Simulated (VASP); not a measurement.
A run of VASP 6.6.1 is set up as follows.

INCAR

```
SYSTEM = SnSe
PREC = Accurate
ENCUT = 500
EDIFF = 1E-6
ISMEAR = -1
SIGMA = 0.1
LREAL = .FALSE.
LASPH = .TRUE.
NELM = 120
ALGO = Normal
ISIF = 2
LWAVE = .FALSE.
LCHARG = .FALSE.
GGA = PE
NBANDS = 50
GGA_COMPAT = .FALSE.
```

KPOINTS

```
regular mesh
0
G
  2 6 6
  0 0 0
```

The input POSCAR:

```
SnSe
1.0
   11.3231736385      0.0000000000      0.0000000000
    0.0000000000      4.1313427466      0.0000000000
    0.0000000000      0.0000000000      4.2337010064
Sn Se
4 4
Direct
    0.1174935924      0.2500000000      0.0651095198
    0.3825064076      0.7500000000      0.5651095198
    0.6174935924      0.2500000000      0.4348904802
    0.8825064076      0.7500000000      0.9348904802
    0.3588663688      0.2500000000      0.0167988474
    0.1411336312      0.7500000000      0.5167988474
    0.8588663688      0.2500000000      0.4832011526
    0.6411336312      0.7500000000      0.9832011526
```

Potentials or basis: VASP PAW PBE potentials, release 64 (Sn_d, Se).

Launch:

```bash
$ cat potpaw_PBE.64/Sn_d/POTCAR potpaw_PBE.64/Se/POTCAR > POTCAR
$ mpirun -np 1 vasp_std > vasp.out
```

Task: Predict the pressure.

Result: 5.0 GPa.

Task: Estimate the largest force.

Result: 0.017 eV/Å.

Task: What does it give for the band gap on the k mesh?

Result: 0.27 eV (least direct gap 0.45 eV).

Forces on the atoms (eV/Å):
```
Sn  -0.014  0.000 -0.009
Sn   0.014  0.000 -0.009
Sn  -0.014  0.000  0.009
Sn   0.014  0.000  0.009
Se   0.004  0.000  0.010
Se  -0.004  0.000  0.010
Se   0.004  0.000 -0.010
Se  -0.004  0.000 -0.010
```

Caveat: the cell stands under pressure; semilocal functionals underestimate gaps, and a narrow one can read as zero; spin-orbit coupling is left out, which moves the levels of the heavy elements. A k mesh can miss the band edges.

Run time: the PBE single point behind this (8 atoms in its input) took 6 min of wall time on one MPI rank of virtual AMD Turin. The host was shared with other jobs.
